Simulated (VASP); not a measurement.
# InP (F-43m) in VASP: single point with PBE

Aim: the single point of InP with PBE.

Program: VASP 6.6.1. These are calculated values, not measurements. Logs are shortened: lines on timing, memory, paths and dates and some standing lists are left out, and cuts for length are marked.

### Step 1. The cell of the first run

Symmetry: F-43m, No. 216, cubic system. The conventional cell has a = 5.861 Å, b = 5.861 Å, c = 5.861 Å, α = 90.00°, β = 90.00°, γ = 90.00°. Within 3.3 Å of In (site symmetry -43m) lie 4 P at 2.54 Å. P (site symmetry -43m) has 4 In at 2.54 Å within 3.3 Å.

### Step 2. Single point, PBE

INCAR

```
PREC = Accurate
ENCUT = 500
EDIFF = 1E-6
ISMEAR = 0
SIGMA = 0.05
LREAL = F
LASPH = T
NELM = 120
ALGO = Normal
ISIF = 2
LWAVE = F
LCHARG = F
GGA = PE
NBANDS = 16
GGA_COMPAT = F
```

KPOINTS

```
Automatic mesh
0
Gamma
  12 12 12
```

POSCAR

```
InP
1.0
    0.0000000000      2.9305000000      2.9305000000
    2.9305000000      0.0000000000      2.9305000000
    2.9305000000      2.9305000000      0.0000000000
In P
1 1
Direct
    0.0000000000      0.0000000000      0.0000000000
    0.7500000000      0.7500000000      0.7500000000
```

Potentials or basis: VASP PAW PBE potentials, release 64 (In_d, P).

On the command line:

```sh
> cat potpaw_PBE.64/In_d/POTCAR potpaw_PBE.64/P/POTCAR > POTCAR
> mpirun -np 1 vasp_std > vasp.out
```

OUTCAR:

```text
PREC = Accurate
   ENCUT = 500
   EDIFF = 1E-6
   ISMEAR = 0
   LREAL = F
   LASPH = T
   NELM = 120
   ISIF = 2
   GGA = PE

 ion  position               nearest neighbor table
   1  0.000  0.000  0.000-   2 2.54   2 2.54   2 2.54   2 2.54
   2  0.750  0.750  0.750-   1 2.54   1 2.54   1 2.54   1 2.54

  LATTYP: Found a face centered cubic cell.
 ALAT       =     5.8610000000

  Lattice vectors:

 A1 = (   0.0000000000,   2.9305000000,   2.9305000000)
 A2 = (   2.9305000000,   0.0000000000,   2.9305000000)
 A3 = (   2.9305000000,   2.9305000000,   0.0000000000)

Analysis of symmetry for initial positions (statically):
=====================================================================
 Subroutine PRICEL returns:
 Original cell was already a primitive cell.

 Routine SETGRP: Setting up the symmetry group for a
 face centered cubic supercell.

 Subroutine GETGRP returns: Found 24 space group operations
 (whereof 24 operations were pure point group operations)
 out of a pool of 48 trial point group operations.

The static configuration has the point symmetry T_d .

Analysis of symmetry for dynamics (positions and initial velocities):
=====================================================================
 Subroutine PRICEL returns:
 Original cell was already a primitive cell.

 Routine SETGRP: Setting up the symmetry group for a
 face centered cubic supercell.

 Subroutine GETGRP returns: Found 24 space group operations
 (whereof 24 operations were pure point group operations)
 out of a pool of 48 trial point group operations.

The dynamic configuration has the point symmetry T_d .

 Subroutine INISYM returns: Found 24 space group operations
 (whereof 24 operations are pure point group operations),
 and found     1 'primitive' translations

----------------------------------------------------------------------------------------

                                     Primitive cell

  volume of cell :      50.3333

  direct lattice vectors                    reciprocal lattice vectors
     0.000000000  2.930500000  2.930500000    -0.170619348  0.170619348  0.170619348
     2.930500000  0.000000000  2.930500000     0.170619348 -0.170619348  0.170619348
     2.930500000  2.930500000  0.000000000     0.170619348  0.170619348 -0.170619348

  length of vectors
     4.144352845  4.144352845  4.144352845     0.295521380  0.295521380  0.295521380

  position of ions in fractional coordinates (direct lattice)
     0.000000000  0.000000000  0.000000000
     0.750000000  0.750000000  0.750000000

  ion indices of the primitive-cell ions
   primitive index   ion index
                 1           1
                 2           2

----------------------------------------------------------------------------------------

 KPOINTS: Automatic mesh

Automatic generation of k-mesh.
 Grid dimensions read from file:
 generate k-points for:   12   12   12

 Generating k-lattice:

  Cartesian coordinates                     Fractional coordinates (reciprocal lattice)
    -0.014218279  0.014218279  0.014218279     0.083333333  0.000000000  0.000000000
     0.014218279 -0.014218279  0.014218279     0.000000000  0.083333333  0.000000000
     0.014218279  0.014218279 -0.014218279     0.000000000  0.000000000  0.083333333

  Length of vectors
     0.024626782  0.024626782  0.024626782

  Shift w.r.t. Gamma in fractional coordinates (k-lattice)
     0.000000000  0.000000000  0.000000000

 Subroutine IBZKPT returns following result:
 ===========================================

 Found     72 irreducible k-points:

 Following reciprocal coordinates:
            Coordinates               Weight
  0.000000  0.000000  0.000000      1.000000
  0.083333  0.000000  0.000000      8.000000
  0.166667  0.000000  0.000000      8.000000
  0.250000  0.000000  0.000000      8.000000
  0.333333  0.000000  0.000000      8.000000
  0.416667  0.000000  0.000000      8.000000
[... 16 lines left out ...]
  0.500000  0.166667  0.000000     24.000000
 -0.416667  0.166667  0.000000     24.000000
 [... further k-points ...]
   k-points           NKPTS =     72   k-points in BZ     NKDIM =     72   number of bands    NBANDS=     16
   number of dos      NEDOS =    301   number of ions     NIONS =      2
   total plane-waves  NPLWV =  27000
   dimension x,y,z NGX =    30 NGY =   30 NGZ =   30
   dimension x,y,z NGXF=    60 NGYF=   60 NGZF=   60
   ions per type =               1   1
   NGX,Y,Z   is equivalent  to a cutoff of  12.03, 12.03, 12.03 a.u.
   NGXF,Y,Z  is equivalent  to a cutoff of  24.07, 24.07, 24.07 a.u.
 SYSTEM =  unknown system
   PREC   = accura    normal or accurate (medium, high low for compatibility)
   ISTART =      0    job   : 0-new  1-cont  2-samecut
   ICHARG =      2    charge: 1-file 2-atom 10-const
   ISPIN  =      1    spin polarized calculation?
   LNONCOLLINEAR =      F non collinear calculations
   LSORBIT =      F    spin-orbit coupling
   LASPH  =      T    aspherical Exc in radial PAW
   ENCUT  =  500.0 eV  36.75 Ry    6.06 a.u.   7.56  7.56  7.56*2*pi/ulx,y,z
   NELM   =    120;   NELMIN=  2; NELMDL= -5     # of ELM steps
   EDIFF  = 0.1E-05   stopping-criterion for ELM
   LREAL  =      F    real-space projection
   EDIFFG = 0.1E-04   stopping-criterion for IOM
   NSW    =      0    number of steps for IOM
   IBRION =     -1    ionic relax: 0-MD 1-quasi-New 2-CG
   NFREE  =      0    steps in history (QN), initial steepest desc. (CG)
   ISIF   =      2    stress and relaxation
   ISYM   =      2    0-nonsym 1-usesym 2-fastsym
   POTIM  = 0.5000    time-step for ionic-motion
   TEBEG  =    0.0;   TEEND  =   0.0 temperature during run
   PSTRESS=    0.0 pullay stress
   NELECT =      18.0000    total number of electrons
   NUPDOWN=      -1.0000    fix difference up-down
   EMIN   =  10.00;   EMAX   =-10.00  energy-range for DOS
   EFERMI =   0.00;   METHOD = LEGACY
   ISMEAR =     0;   SIGMA  =   0.05  broadening in eV -4-tet -1-fermi 0-gaus
   EFERMI_NEDOS =   21; number of points for ismear=-14 and -15
   IALGO  =     38    algorithm
   IMIX   =      4    mixing-type and parameters
     AMIX     =   0.40;   BMIX     =  1.00
     AMIX_MAG =   1.60;   BMIX_MAG =  1.00
  volume/ion in A,a.u.               =      25.17       169.83
  Fermi-wavevector in a.u.,A,eV,Ry     =   1.162021  2.195901 18.371846  1.350293
  Thomas-Fermi vector in A             =   2.298587
   LORBIT       =      0    0 simple, 1 ext, 2 COOP (PROOUT), +10 PAW based schemes
   GGA     = PE    functional components
   LHFCALC =     F    Hartree Fock is set to
   AEXX    =    0.0000 exact exchange contribution
   IVDW    =     0    specifies the selected vdW correction
   LEPSILON=     F    determine dielectric tensor
   LRPA    =     F    only Hartree local field effects (RPA)
 non-spin polarized calculation
 Gauss-broadening in eV      SIGMA  =   0.05
  energy-cutoff  :      500.00
  volume of cell :       50.33
 maximum number of plane-waves:      1303
   NGX = 15   NGY = 15   NGZ = 15

 number of electron      18.0000009 magnetization

 Free energy of the ion-electron system (eV)
  ---------------------------------------------------
  ext. energy  EPLUGINS =         0.00000000
  ---------------------------------------------------
  free energy    TOTEN  =        -8.38288102 eV

  energy without entropy =       -8.38288102  energy(sigma->0) =       -8.38288102

 E-fermi :   5.4081     XC(G=0):  -9.2837

 val. band max:        5.1873259834   @ k =   0.0000   0.0000   0.0000
 cond. band min:       5.8998990286   @ k =   0.0000   0.0000   0.0000
 fundamental gap:      0.7125730452
 Fermi energy:         5.4081359516

 k-point     1 :       0.0000    0.0000    0.0000
  band No.  band energies     occupation
      1      -8.9967      2.00000
      2      -8.9967      2.00000
      3      -8.9967      2.00000
      4      -8.8445      2.00000
      5      -8.8445      2.00000
      6      -6.3297      2.00000
[... 8 lines left out ...]
     15      14.6377      0.00000
     16      14.6377      0.00000

 k-point     2 :       0.0833    0.0000    0.0000
  band No.  band energies     occupation
      1      -9.0055      2.00000
      2      -8.9932      2.00000
      3      -8.9932      2.00000
      4      -8.8446      2.00000
      5      -8.8446      2.00000
      6      -6.2497      2.00000
[... 8 lines left out ...]
     15      14.2592      0.00000
     16      14.2592      0.00000

 k-point     3 :       0.1667    0.0000    0.0000
  band No.  band energies     occupation
      1      -9.0288      2.00000
      2      -8.9842      2.00000
      3      -8.9842      2.00000
      4      -8.8441      2.00000
      5      -8.8441      2.00000
      6      -6.0164      2.00000
[... 8 lines left out ...]
     15      13.8090      0.00000
     16      14.6765      0.00000

 k-point     4 :       0.2500    0.0000    0.0000
  band No.  band energies     occupation
      1      -9.0592      2.00000
      2      -8.9734      2.00000
      3      -8.9734      2.00000
      4      -8.8419      2.00000
      5      -8.8419      2.00000
      6      -5.6526      2.00000
[... 8 lines left out ...]
     15      13.7774      0.00000
     16      14.3286      0.00000

 k-point     5 :       0.3333    0.0000    0.0000
  band No.  band energies     occupation
      1      -9.0882      2.00000
      2      -8.9644      2.00000
      3      -8.9644      2.00000
      4      -8.8376      2.00000
      5      -8.8376      2.00000
      6      -5.2079      2.00000
[... 8 lines left out ...]
     15      14.2893      0.00000
     16      14.2893      0.00000

 k-point     6 :       0.4167    0.0000    0.0000
  band No.  band energies     occupation
      1      -9.1087      2.00000
      2      -8.9593      2.00000
      3      -8.9593      2.00000
      4      -8.8330      2.00000
      5      -8.8330      2.00000
      6      -4.7914      2.00000
[... 8 lines left out ...]
     15      15.1806      0.00000
     16      15.1806      0.00000

 k-point     7 :       0.5000    0.0000    0.0000
  band No.  band energies     occupation
      1      -9.1160      2.00000
      2      -8.9578      2.00000
      3      -8.9578      2.00000
      4      -8.8309      2.00000
      5      -8.8309      2.00000
      6      -4.6054      2.00000
[... 8 lines left out ...]
     15      15.8318      0.00000
     16      15.8318      0.00000

 k-point     8 :       0.0833    0.0833    0.0000
  band No.  band energies     occupation
      1      -9.0121      2.00000
      2      -8.9900      2.00000
      3      -8.9900      2.00000
      4      -8.8472      2.00000
      5      -8.8422      2.00000
      6      -6.2231      2.00000
[... 8 lines left out ...]
     15      14.3503      0.00000
     16      14.7008      0.00000

 k-point     9 :       0.1667    0.0833    0.0000
  band No.  band energies     occupation
      1      -9.0316      2.00000
      2      -8.9826      2.00000
      3      -8.9810      2.00000
      4      -8.8496      2.00000
      5      -8.8399      2.00000
      6      -6.0412      2.00000
[... 8 lines left out ...]
     15      14.4931      0.00000
     16      15.0399      0.00000
[... 172 lines left out ...]
 k-point    19 :       0.1667    0.1667    0.0000
  band No.  band energies     occupation
      1      -9.0513      2.00000
      2      -8.9715      2.00000
      3      -8.9715      2.00000
      4      -8.8554      2.00000
      5      -8.8358      2.00000
      6      -5.9136      2.00000
[... 8 lines left out ...]
     15      14.8849      0.00000
     16      15.7075      0.00000

 k-point    20 :       0.2500    0.1667    0.0000
  band No.  band energies     occupation
      1      -9.0752      2.00000
      2      -8.9610      2.00000
      3      -8.9592      2.00000
      4      -8.8596      2.00000
      5      -8.8318      2.00000
      6      -5.6443      2.00000
[... 8 lines left out ...]
     15      14.9043      0.00000
     16      16.2390      0.00000

 k-point    21 :       0.3333    0.1667    0.0000
  band No.  band energies     occupation
      1      -9.0977      2.00000
      2      -8.9537      2.00000
      3      -8.9485      2.00000
      4      -8.8601      2.00000
      5      -8.8281      2.00000
      6      -5.2622      2.00000
[... 8 lines left out ...]
     15      15.1532      0.00000
     16      15.9599      0.00000

 k-point    22 :       0.4167    0.1667    0.0000
  band No.  band energies     occupation
      1      -9.1150      2.00000
      2      -8.9501      2.00000
      3      -8.9418      2.00000
      4      -8.8558      2.00000
      5      -8.8260      2.00000
      6      -4.8314      2.00000
[... 8 lines left out ...]
     15      15.7557      0.00000
     16      15.8539      0.00000

 k-point    23 :       0.5000    0.1667    0.0000
  band No.  band energies     occupation
      1      -9.1240      2.00000
      2      -8.9495      2.00000
      3      -8.9396      2.00000
      4      -8.8486      2.00000
      5      -8.8276      2.00000
      6      -4.4877      2.00000
[... 8 lines left out ...]
     15      15.8842      0.00000
     16      16.1748      0.00000

 k-point    24 :      -0.4167    0.1667    0.0000
  band No.  band energies     occupation
      1      -9.1230      2.00000
      2      -8.9505      2.00000
      3      -8.9414      2.00000
      4      -8.8416      2.00000
      5      -8.8336      2.00000
      6      -4.4309      2.00000
[... 8 lines left out ...]
     15      14.8883      0.00000
     16      15.9583      0.00000

 [... further k-points ...]

------------------------ aborting loop because EDIFF is reached ----------------------------------------

  FORCE on cell =-STRESS in cart. coord.  units (eV):
  Direction    XX          YY          ZZ          XY          YZ          ZX
  --------------------------------------------------------------------------------------
  -------------------------------------------------------------------------------------
  Total        1.0319632      1.0319632      1.0319632     -0.0000000      0.0000000     -0.0000000
  in kB       32.8488077     32.8488077     32.8488077     -0.0000000      0.0000000     -0.0000000
  external PRESSURE =      32.8488077 kB  Pullay stress =       0.0000000 kB

 VOLUME and BASIS-vectors are now :
 -----------------------------------------------------------------------------
  energy-cutoff  :      500.00
  volume of cell :       50.33
      direct lattice vectors                 reciprocal lattice vectors
     0.000000000  2.930500000  2.930500000    -0.170619348  0.170619348  0.170619348
     2.930500000  0.000000000  2.930500000     0.170619348 -0.170619348  0.170619348
     2.930500000  2.930500000  0.000000000     0.170619348  0.170619348 -0.170619348

 POSITION                                       TOTAL-FORCE (eV/Angst)
 -----------------------------------------------------------------------------------
      0.00000      0.00000      0.00000        -0.000000     -0.000000     -0.000000
      4.39575      4.39575      4.39575         0.000000      0.000000      0.000000
 -----------------------------------------------------------------------------------
    total drift:                               -0.000000     -0.000000     -0.000000

  FREE ENERGIE OF THE ION-ELECTRON SYSTEM (eV)
  ---------------------------------------------------
  free  energy   TOTEN  =        -8.3828810235 eV

  energy  without entropy=       -8.3828810235  energy(sigma->0) =       -8.38288102
```

It took 61 s on 1 thread of Intel Xeon 8481C, shared host; peak memory 0.2 GiB.

What came out:

```
Free energy            : -8.3829 eV
Pressure               : 3.3 GPa
Band gap on the k mesh : 0.71 eV
```

Levels at points of the mesh, in eV from the valence-band top:
| k point | band 5 | band 6 | band 7 | band 8 | band 9 | band 10 | band 11 | band 12 | band 13 | band 14 |
| --- | --- | --- | --- | --- | --- | --- | --- | --- | --- | --- |
| (0.00, 0.00, 0.00) | -14.03 | -11.52 | 0.00 | 0.00 | 0.00 | 0.71 | 4.09 | 4.09 | 4.09 | 8.58 |
| (0.50, 0.00, 0.00) | -14.02 | -9.79 | -5.73 | -0.97 | -0.97 | 1.50 | 4.81 | 4.81 | 7.10 | 9.48 |
| (0.50, 0.50, 0.00) | -14.00 | -9.14 | -5.75 | -2.32 | -2.32 | 1.76 | 2.27 | 9.21 | 9.60 | 9.60 |

Caveat: the cell stands under pressure; semilocal functionals underestimate gaps, and a narrow one can read as zero; spin-orbit coupling is left out, which moves the levels of the heavy elements.
